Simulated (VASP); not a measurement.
Crystal: ZrN.

```
Zr N
1.0
     0.00000    2.30000    2.30000
     2.30000    0.00000    2.30000
     2.30000    2.30000    0.00000
Zr N
1 1
Direct
  0.50000 0.50000 0.50000
  0.00000 0.00000 0.00000
```

Base run:

- Program: VASP 6.6.1
- Functional: PBE
- Potentials or basis: VASP PAW PBE potentials, release 64 (Zr_sv, N)
- Cutoff: 600 eV
- k mesh: 11 × 11 × 11
- Occupations: methfessel-paxton, width 0.05 eV
- Spin: no spin polarisation

Its results: band gap on the k mesh zero (an odd number of electrons rules out a gap without spin polarisation); pressure -0.7 GPa.

Problem. The run is repeated on the same cell with these changes: functional from PBE to RPBE. What comes out?

Solution. Band gap on the k mesh zero (an odd number of electrons rules out a gap without spin polarisation); pressure 3.1 GPa.

RPBE binds less tightly than PBE, so the same cell stands under more pressure.

Caveats: an odd number of electrons without spin polarisation forces a metal; a magnetic or distorted state may lie lower; the cell stands under pressure (at least some runs); the PAW data sets were made with another functional, which shifts forces and pressure a little (at least some runs).

Wall times with 2 atoms in the input: PBE single point, 23 s; RPBE single point, 24 s. They ran on one MPI rank of Intel Xeon 8259CL. Launch command: `mpirun -np 1 vasp_std > vasp.out`. The times give a sense of scale, and aren't a controlled comparison. The hosts were shared with other jobs, which can slow a run.
